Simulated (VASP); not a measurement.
MgS, 2 atoms in the cell. The structure is cubic, space group Fm-3m (No. 225). Conventional cell: a = 5.150 Å, b = 5.150 Å, c = 5.150 Å, α = 90.00°, β = 90.00°, γ = 90.00°. Mg (site symmetry m-3m) has 6 S at 2.58 Å within 3.4 Å. Within 3.4 Å of S (site symmetry m-3m) lie 6 Mg at 2.58 Å. 

```yaml
Program: VASP 6.6.1
Task: single point
Functional: r2SCAN
Potentials_or_basis: VASP PAW PBE potentials, release 64 (Mg, S)
Cutoff: 660 eV
k_mesh: 8 × 8 × 8
Occupations: gaussian, width 0.01 eV
Spin: no spin polarisation
Dipole_correction: no
Further_INCAR_settings: ALGO = Normal; EDIFF = 1e-06; NBANDS = 11
```

Potentials or basis: VASP PAW PBE potentials, release 64 (Mg, S).

The run is started by

```console
$ cat potpaw_PBE.64/Mg/POTCAR potpaw_PBE.64/S/POTCAR > POTCAR
$ cp INCAR.step1 INCAR
$ mpirun -np 1 vasp_std > vasp.out
$ cp INCAR.step2 INCAR
$ mpirun -np 1 vasp_std > vasp.out
```

Hardware: 1 thread of Intel Xeon 8481C, on a shared host.

Question: Estimate the wall time of this run.

Answer: Wall time 55 s on 1 thread of Intel Xeon 8481C (shared host), peak memory 0.19 GiB. Counts: k points 29.
